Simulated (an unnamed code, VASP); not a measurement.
## AlPt in VASP and in the unnamed code

```
Al Pt
1.0
     4.91051    0.00000    0.00000
     0.00000    4.91051    0.00000
     0.00000    0.00000    4.91051
Al Pt
4 4
Direct
  0.84393 0.84393 0.84393
  0.65607 0.15607 0.34393
  0.34393 0.65607 0.15607
  0.15607 0.34393 0.65607
  0.15497 0.15497 0.15497
  0.34503 0.84503 0.65497
  0.65497 0.34503 0.84503
  0.84503 0.65497 0.34503
```

Alike in both runs: functional r2SCAN; k mesh 8 × 8 × 8; occupations gaussian, width 0.05 eV; no spin polarisation.

The unnamed code relaxed the structure, and its values are those at the end. VASP's run is a single point on that final structure, the one shown.

|  | VASP | unnamed code |
| --- | --- | --- |
| version | VASP 6.6.1 | unnamed code |
| potentials or method | VASP PAW PBE potentials, release 64 (Al, Pt) | scalar-relativistic, plane waves, PAW |
| plane-wave cutoff (eV) | 520 | 500 |
| valence electrons in the cell | 52 | 84 |

```tsv
	VASP	unnamed code	unnamed code less VASP
gap on the k mesh at the Fermi level (eV)	none	none	-
pressure (GPa)	-4.0	-3.8	+0.16
```

VASP's potentials were made for PBE, not for r2SCAN. A gap of «none» marks a metal or a gap that the smearing closes. The functional is the same, so the differences come from potentials, cutoffs and numerics. VASP's potentials hold 52 valence electrons a cell and the unnamed code's 84, so a difference there can come from the potentials and not from the codes. The unnamed code's warnings: stress scf threshold loose.

Spin-orbit coupling is off throughout.

Run times:

|  | VASP | unnamed code |
| --- | --- | --- |
| wall time | not given | 23 s |
| run on | 1 core | 4 threads |
| processor | Intel Xeon 8259CL | Intel Xeon Platinum 8375C (Ice Lake) |
| launch command | `mpirun -np 1 vasp_std > vasp.out` | `dft run input.yaml --threads 4 --pin off --max-ram 10240MiB --backend cpu --events-out ev --progress --plain --runs-dir out` |

Each run was timed once on a shared host, so it is rough. The unnamed code's time covers its whole relaxation, of 2 steps. The unnamed code was a development build.
